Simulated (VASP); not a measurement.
Write the native input for VASP 6.6.1 that does the following.

| Item | Value |
| --- | --- |
| Task | single point |
| Functional | rpbe exchange, pbe correlation |
| Potentials or basis | VASP PAW PBE potentials, release 64 (I, O, Cl) |
| Cutoff | 520 eV |
| k mesh | 4 × 5 × 3 |
| Occupations | fermi-dirac, width 0.1 eV |
| Spin | no spin polarisation |
| Dipole correction | no |
| Further INCAR settings | ALGO = Normal; EDIFF = 1e-06; NBANDS = 24 |

The structure of ICl2O2 lies in POSCAR:

```
ICl2O2
1.0
    4.1324370000     -0.0464000000      0.0168720000
   -0.0402140000      3.4749400000     -0.0151940000
    0.0335360000     -0.0348480000      8.1575200000
I O Cl
1 2 2
Direct
    0.9675110000      0.5085320000      0.0984230000
    0.0643650000      0.9989490000      0.9907430000
    0.4853070000      0.4689190000      0.0353410000
    0.9741110000      0.9415520000      0.3449230000
    0.4055220000      0.4880770000      0.6227230000
```

One way to write it, as run:

INCAR

```
SYSTEM = ICl2O2
  PREC = Accurate
  ENCUT = 520
  EDIFF = 1E-6
  ISMEAR = -1
  SIGMA = 0.1
  LREAL = .False.
  LASPH = .True.
  NELM = 120
  ALGO = Normal
  ISIF = 2
  LWAVE = .False.
  LCHARG = .False.
  GGA = LIBXC
  LIBXC1 = GGA_X_RPBE
  LIBXC2 = GGA_C_PBE
  NBANDS = 24
  GGA_COMPAT = .False.
```

KPOINTS

```
regular mesh
0
Gamma
  4 5 3
  0 0 0
```

Potentials or basis: VASP PAW PBE potentials, release 64 (I, O, Cl).

Command:

```bash
$ cat potpaw_PBE.64/I/POTCAR potpaw_PBE.64/O/POTCAR potpaw_PBE.64/Cl/POTCAR > POTCAR
$ mpirun -np 1 vasp_std > vasp.out
```

Results of the run:

```
Pressure               : 2.5 GPa
Largest force          : 1.989 eV/Å
Band gap on the k mesh : zero (an odd number of electrons rules out a gap without spin polarisation)
```

Caveat: the k points lie up to 0.38 Å⁻¹ apart, too coarse for converged energies and pressures of a metal; the PAW data sets were made with another functional, which shifts forces and pressure a little; spin-orbit coupling is left out, which moves the levels of the heavy elements; an odd number of electrons without spin polarisation forces a metal; a magnetic or distorted state may lie lower.

It took 96 s on 1 thread of Intel(R) Xeon(R) Platinum 8488C (Sapphire Rapids), with other jobs on the host, peak memory 0.27 GiB.
